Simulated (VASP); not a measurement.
Write the native input for VASP 6.6.1 that does the following.

```
Task                   : single point
Functional             : PBE
Potentials or basis    : VASP PAW PBE potentials, release 64 (Ta_pv, N)
Cutoff                 : 520 eV
k mesh                 : 15 × 15 × 8
Occupations            : gaussian, width 0.15 eV
Spin                   : no spin polarisation
Dipole correction      : no
Further INCAR settings : ALGO = Normal; EDIFF = 1e-07; NBANDS = 24
```

The structure of TaN lies in POSCAR:

```
TaN
1.0
    2.4427588924      0.0000000000      0.0000000000
   -1.2213794462      2.9343910972      0.0000000000
    0.0000000000      0.0000000000      7.0180284658
Ta N
2 2
Direct
    0.3333333333      0.6666666667      0.0304880884
    0.6666666667      0.3333333333      0.5304880884
    0.3333333333      0.6666666667      0.3545119116
    0.6666666667      0.3333333333      0.8545119116
```

This cell differs from its parent crystal: strain +e along x and -e along y -0.1500, strain +e along z and -e/2 along x and y +0.1500.

The input as run:

INCAR

```
  PREC = Accurate
  ENCUT = 520
  EDIFF = 1E-7
  ISMEAR = 0
  SIGMA = 0.15
  LREAL = False
  LASPH = True
  NELM = 80
  ALGO = Normal
  ISIF = 2
  LWAVE = False
  LCHARG = False
  GGA = PE
  NBANDS = 24
```

KPOINTS

```
Automatic mesh
0
Gamma
  15 15 8
```

Potentials or basis: VASP PAW PBE potentials, release 64 (Ta_pv, N).

Run with:

```console
$ cat potpaw_PBE.64/Ta_pv/POTCAR potpaw_PBE.64/N/POTCAR > POTCAR
$ mpirun -np 1 vasp_std > vasp.out
```

It gave:

```yaml
Pressure: 24.9 GPa
Largest_force: 2.676 eV/Å
Band_gap_on_the_k_mesh: zero (bands 16 and 17 overlap by 0.77 eV)
```

Caveat: the cell differs from its parent crystal (strain +e along x and -e along y -0.1500, strain +e along z and -e/2 along x and y +0.1500); the stress differs along the axes, from -30 to 109 GPa; spin-orbit coupling is left out, which moves the levels of the heavy elements; forces of over 1 eV/Å act on the atoms, so gaps and moduli don't describe the material at rest.

Run time: 2.4 min on 1 thread of Intel(R) Xeon(R) 6975P-C (Granite Rapids), with other jobs on the host, peak memory 0.41 GiB.
